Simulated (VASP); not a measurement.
Set up this calculation in VASP 6.6.1, as the native input.

* Task: single point
* Functional: PBE
* Potentials or basis: VASP PAW PBE potentials, release 64 (W_sv)
* Cutoff: 500 eV
* k mesh: 17 × 17 × 17
* Occupations: fermi-dirac, width 0.08 eV
* Spin: no spin polarisation
* Dipole correction: no
* Further INCAR settings: ALGO = Normal; EDIFF = 1e-06; NBANDS = 13

The structure of W lies in POSCAR:

```
W
1.0
    0.0000000000      1.9992822212      1.9992822212
    1.9992822212      0.0000000000      1.9992822212
    1.9992822212      1.9992822212      0.0000000000
W
1
Direct
    0.0000000000      0.0000000000      0.0000000000
```

This isn't the form of W at room conditions, which is bcc.

The input as run:

INCAR

```
PREC = Accurate
ENCUT = 500
EDIFF = 1E-6
ISMEAR = -1
SIGMA = 0.08
LREAL = False
LASPH = True
NELM = 120
ALGO = Normal
ISIF = 2
LWAVE = False
LCHARG = False
GGA = PE
NBANDS = 13
GGA_COMPAT = False
```

KPOINTS

```
regular mesh
0
Gamma
  17 17 17
```

Potentials or basis: VASP PAW PBE potentials, release 64 (W_sv).

Command:

```console
$ cat potpaw_PBE.64/W_sv/POTCAR > POTCAR
$ mpirun -np 1 vasp_std > vasp.out
```

Results of the run:

```yaml
Pressure: 9.4 GPa
Band_gap_on_the_k_mesh: zero (bands 7 and 8 overlap by 3.62 eV)
```

Caveat: the cell stands under pressure; spin-orbit coupling is left out, which moves the levels of the heavy elements.

It took 18 s on 1 thread of Intel Xeon 8481C (shared host), peak memory 0.16 GiB.
